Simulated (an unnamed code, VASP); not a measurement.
Sr3NbZn: VASP beside the unnamed code

```
Sr Nb Zn
1.0
     4.94669    0.00000    0.00000
     0.00000    4.94669    0.00000
     0.00000    0.00000    4.94669
Sr Nb Zn
3 1 1
Direct
  0.00000 0.50000 0.50000
  0.50000 0.00000 0.50000
  0.50000 0.50000 0.00000
  0.00000 0.00000 0.00000
  0.50000 0.50000 0.50000
```

Alike in both runs: task relaxation of cell and atoms; functional PBE; k mesh 4 × 4 × 4; occupations gaussian, width 0.1 eV; no spin polarisation.

|  | VASP | unnamed code |
| --- | --- | --- |
| version | VASP 6.6.1 | unnamed code |
| potentials or method | VASP PAW PBE potentials, release 64 (Sr_sv, Nb_sv, Zn), cutoff 600 eV | scalar-relativistic, plane waves, PAW |
| valence electrons in the cell | 55 | 55 |

The unnamed code gave:

* gap on the k mesh at the Fermi level, each at its own relaxed structure (eV): none
* relaxed volume (Å³/atom): 39.60
* relaxed length of the cell vector where the two differ most in proportion (Å): 5.829

**Question.** Which values does VASP return?

**Answer.** gap on the k mesh at the Fermi level, each at its own relaxed structure (eV): none; relaxed volume (Å³/atom): 39.91; relaxed length of the cell vector where the two differ most in proportion (Å): 5.844.

A gap of «none» marks a metal or a gap that the smearing closes.

Noted on VASP's run: the volume moved by over 15 %.

Run times:

|  | VASP | unnamed code |
| --- | --- | --- |
| wall time | not given | 36 s |
| run on | 1 core | 1 thread |
| processor | Intel Xeon 6975P-C (Granite Rapids) | Arm Neoverse V1 |
| launch command | `mpirun -np 1 vasp_std > vasp.out` | `dft run input.yaml --threads 1 --pin off --max-ram 2560MiB --backend cpu --events-out ev --progress --plain --runs-dir out` |

Each time is that of a single run on a host shared with other jobs, which can slow it. The unnamed code's time covers its whole relaxation, of 8 steps. The unnamed code was a development build.
